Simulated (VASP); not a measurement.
The system is KF.

```
K F
1.0
     0.00000    2.93540    2.93540
     2.93540    0.00000    2.93540
     2.93540    2.93540    0.00000
K F
1 1
Direct
  0.00000 0.00000 0.00000
  0.25000 0.25000 0.25000
```

Program: VASP 6.6.1. Alike in all runs: task single point; no spin polarisation; cell as given; k mesh 4 × 4 × 4; smearing gaussian 0.01 eV.

**Question.** Order these runs on this cell by their band gap on the k mesh, lowest first.
A. level LDA; potentials or basis VASP PAW LDA potentials, release 64 (K_sv, F); cutoff (eV) 600
B. level PBE; potentials or basis VASP PAW PBE potentials, release 64 (K_sv, F); cutoff (eV) 600
C. level r2SCAN; potentials or basis VASP PAW PBE potentials, release 64 (K_sv, F); cutoff (eV) 660

**Answer.** A (4.92 eV), B (5.16 eV), C (5.75 eV).

Caveats: all runs use coarse meshes.

A k mesh can miss the band edges.

Timing: 3 timed runs behind this (inputs of 2 atoms) needed 10 to 69 s of wall time each, on one MPI rank of Intel Xeon 8259CL. The hosts were shared with other jobs, which can slow a run.
